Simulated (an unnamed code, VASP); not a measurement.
# Two plane-wave programs on Ge5P

```xyz
6
Lattice="-3.5999 3.5999 2.6618 3.5999 -3.5999 2.6618 3.5999 3.5999 -2.6618" Properties=species:S:1:pos:R:3 pbc="T T T"
Ge    1.8462    1.8462    2.6618
Ge    1.7538    1.7538    0.0000
Ge   -1.8462    1.8462    2.6618
Ge    1.8462   -1.8462    2.6618
Ge    0.0000    0.0000    2.6618
P     0.0000    0.0000    0.0000
```

Alike in both runs: functional PBE; k mesh 4 × 4 × 4; occupations gaussian, width 0.1 eV; no spin polarisation.

The unnamed code relaxed the structure, and its values are those at the end. VASP's run is a single point on that final structure, the one shown.

|  | VASP | unnamed code |
| --- | --- | --- |
| version | VASP 6.6.1 | unnamed code |
| potentials or method | VASP PAW PBE potentials, release 64 (Ge_d, P) | scalar-relativistic, plane waves, PAW |
| plane-wave cutoff (eV) | 520 | 420 |
| valence electrons in the cell | 75 | 75 |

|  | VASP | unnamed code | unnamed code less VASP |
| --- | --- | --- | --- |
| gap on the k mesh at the Fermi level (eV) | none | none | - |
| pressure (GPa) | 0.0 | 0.0 | -0.04 |
| rms of the force components (eV/Å) | 0.005 | 0.003 | -0.0024 |

A gap of «none» marks a metal or a gap that the smearing closes. With one functional, cell and mesh, what is left measures potentials, basis and numerics.

The k mesh is coarse, so the values compare programs but aren't converged.

Cost of the runs:

- unnamed code: 177 s of wall time on 1 thread of an Intel Xeon at 2.5 GHz (Skylake/Cascade Lake), started by `dft run input.yaml --threads 1 --pin off --max-ram 2560MiB --backend cpu --events-out ev --progress --plain --runs-dir out`.

Each run was timed once on a shared host, so it is rough. The unnamed code's time covers its whole relaxation, of 15 steps. The unnamed code was a development build. These times show the scale of the cost.
